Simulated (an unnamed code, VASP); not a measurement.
**Sb3O2: VASP beside the unnamed code**

```
CELL_PARAMETERS angstrom
3.72187 2.14882 4.35843
-3.72187 2.14882 4.35843
0.00000 -4.29764 4.35843
ATOMIC_POSITIONS crystal
Sb 0.25007 0.24993 0.75000
Sb 0.75000 0.25007 0.24993
Sb 0.24993 0.75000 0.25007
Sb 0.74993 0.75007 0.25000
Sb 0.25000 0.74993 0.75007
Sb 0.75007 0.25000 0.74993
O 0.87650 0.87650 0.87650
O 0.62350 0.62350 0.62350
O 0.12350 0.12350 0.12350
O 0.37650 0.37650 0.37650
```

Alike in both runs: functional PBE; k mesh 3 × 3 × 3; occupations gaussian, width 0.1 eV; no spin polarisation.

The unnamed code relaxed the structure, and its values are those at the end. VASP's run is a single point on that final structure, the one shown.

|  | VASP | unnamed code |
| --- | --- | --- |
| version | VASP 6.6.1 | unnamed code |
| potentials or method | VASP PAW PBE potentials, release 64 (Sb_d_GW, O) | scalar-relativistic, plane waves, PAW |
| plane-wave cutoff (eV) | 700 | 420 |
| valence electrons in the cell | 114 | 114 |

|  | VASP | unnamed code | unnamed code less VASP |
| --- | --- | --- | --- |
| gap on the k mesh at the Fermi level (eV) | none | none | - |
| pressure (GPa) | 0.0 | 0.0 | +0.04 |
| rms of the force components (eV/Å) | 0.004 | 0.004 | +0.0004 |

A gap of «none» marks a metal or a gap that the smearing closes.

The k mesh is coarse, so the values compare programs but aren't converged. Spin-orbit coupling is off throughout.

Cost of the runs:

- unnamed code: 45 s of wall time on 1 thread of an Intel Xeon 6975P-C (Granite Rapids), started by `dft run input.yaml --threads 1 --pin off --max-ram 2560MiB --backend cpu --events-out ev --progress --plain --runs-dir out`.

Each time is that of a single run on a host shared with other jobs, which can slow it. The unnamed code's time covers its whole relaxation, of 15 steps. The unnamed code was a development build. These times show the scale of the cost.
